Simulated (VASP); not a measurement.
## Na2IF: single point with r2SCAN

Na2IF:

```xyz
4
Lattice="1.9985 1.1538 6.4128 -1.9985 1.1538 6.4128 0.0000 -2.3077 6.4128" Properties=species:S:1:pos:R:3 pbc="T T T"
F     1.9985    1.1538    6.4128
I     0.0000    0.0000    9.6192
Na    0.0000    0.0000    5.2482
Na    0.0000    0.0000   13.9902
```

* Program: VASP 6.6.1
* Task: single point
* Functional: r2SCAN
* Potentials or basis: VASP PAW PBE potentials, release 64 (F, I, Na_pv)
* Cutoff: 520 eV
* k mesh: 6 × 6 × 6
* Occupations: gaussian, width 0.01 eV
* Spin: no spin polarisation
* Dipole correction: no
* Further INCAR settings: ALGO = Normal; EDIFF = 1e-06; NBANDS = 22

```
Pressure               : -0.2 GPa
Band gap on the k mesh : 2.52 eV
```

Forces on the atoms (eV/Å):
```
F    0.000  0.000  0.000
I    0.000  0.000  0.000
Na   0.000  0.000  0.003
Na   0.000  0.000 -0.003
```

Levels at points of the mesh, in eV from the valence-band top:
```csv
k point,band 11,band 12,band 13,band 14,band 15,band 16,band 17,band 18
"(0.00, 0.00, 0.00)",-3.76,-2.16,0.00,0.00,2.52,6.47,9.11,9.11
"(0.50, 0.00, 0.00)",-3.66,-3.23,-1.96,-0.80,5.24,6.14,6.44,6.81
"(0.50, 0.50, 0.00)",-3.85,-2.92,-1.77,-0.78,4.78,6.01,6.39,7.01
"(0.50, 0.50, 0.50)",-3.73,-2.90,-0.01,-0.01,4.23,5.95,6.73,9.15
```

It took 26 min on 1 thread of Intel Xeon 8259CL (shared host), peak memory 0.47 GiB.

Caveat: the PAW data sets were made with another functional, which shifts forces and pressure a little; spin-orbit coupling is left out, which moves the levels of the heavy elements. A k mesh can miss the band edges.
